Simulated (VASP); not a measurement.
# Sr4TmSi: relaxation of cell and atoms with PBE

The system is Sr4TmSi.

```
Sr Tm Si
1.0
     2.92358    1.68793    8.54700
    -2.92358    1.68793    8.54700
     0.00000   -3.37586    8.54700
Sr Tm Si
4 1 1
Direct
  0.70467 0.70467 0.70467
  0.29533 0.29533 0.29533
  0.88087 0.88087 0.88087
  0.11913 0.11913 0.11913
  0.50000 0.50000 0.50000
  0.00000 0.00000 0.00000
```

The cell was generated, and may not be a known phase.

| Quantity | Value |
| --- | --- |
| Program | VASP 6.6.1 |
| Task | relaxation of cell and atoms |
| Functional | PBE |
| Potentials or basis | VASP PAW PBE potentials, release 64 (Sr_sv, Tm_3, Si), 4f in core |
| Cutoff | 500 eV |
| k mesh | 6 × 6 × 6 |
| Occupations | gaussian, width 0.1 eV |
| Spin | no spin polarisation |
| Dipole correction | no |
| Further INCAR settings | ALGO = Normal; EDIFF = 1e-07; IBRION = 2; EDIFFG = -0.01; NSW = 100; ISIF = 3 |

* Relaxed volume: 41.98 Å³/atom
* Relaxed cell: a = 9.316 Å, b = 9.316 Å, c = 9.316 Å, α = 36.16°, β = 36.16°, γ = 36.16°
* Space group after relaxing (to 0.1 Å): R-3m (No. 166)
* Energy gained by relaxing: 1.1 meV/atom
* Ionic steps: 10
* Pressure after relaxing: 0.0 GPa
* Band gap on the k mesh: zero (an odd number of electrons rules out a gap without spin polarisation)

Step by step:
```tsv
step	energy change (eV)	largest force (eV/Å)	pressure (GPa)	volume (Å³)
1	0.0000	0.0196	-0.06	253.07
2	-0.0026	0.0140	-0.03	252.50
3	-0.0043	0.0609	0.02	251.58
4	-0.0044	0.0662	0.02	251.47
5	-0.0050	0.0578	0.01	251.66
6	-0.0063	0.0323	-0.03	252.21
7	-0.0058	0.0178	-0.11	253.29
8	-0.0066	0.0129	-0.06	252.62
9	-0.0066	0.0126	0.06	251.17
10	-0.0068	0.0007	0.00	251.86
```

Final structure:
```xyz
6
Lattice="2.8913 1.6693 8.6975 -2.8913 1.6693 8.6975 0.0000 -3.3386 8.6975" Properties=species:S:1:pos:R:3 pbc="T T T"
Sr    0.0000    0.0000   18.3990
Sr    0.0000    0.0000    7.6934
Sr    0.0000    0.0000   23.0105
Sr    0.0000    0.0000    3.0819
Tm    0.0000    0.0000   13.0462
Si    0.0000    0.0000    0.0000
```

Levels at points of the mesh, in eV from the Fermi level:
| k point | band 24 | band 25 | band 26 | band 27 | band 28 | band 29 | band 30 | band 31 |
| --- | --- | --- | --- | --- | --- | --- | --- | --- |
| (0.00, 0.00, 0.00) | -1.11 | -0.23 | -0.08 | -0.08 | 0.10 | 0.66 | 0.66 | 0.76 |
| (0.50, 0.00, 0.00) | -0.94 | -0.84 | -0.53 | -0.18 | 0.30 | 0.69 | 0.81 | 0.87 |
| (0.50, 0.50, 0.00) | -0.83 | -0.83 | -0.23 | -0.18 | 0.32 | 0.52 | 0.73 | 0.73 |
| (0.50, 0.50, 0.50) | -1.17 | -0.99 | 0.03 | 0.03 | 0.66 | 0.71 | 0.71 | 0.82 |

Run time: 46 min on 1 thread of Intel(R) Xeon(R) 6975P-C (Granite Rapids), on a shared host, peak memory 0.91 GiB.

Caveat: spin-orbit coupling is left out, which moves the levels of the heavy elements; the 4f electrons are frozen in the core, so they carry no moment and show no levels. Spin polarisation is off, so any magnetic state and its effect on volume and gap are missing.
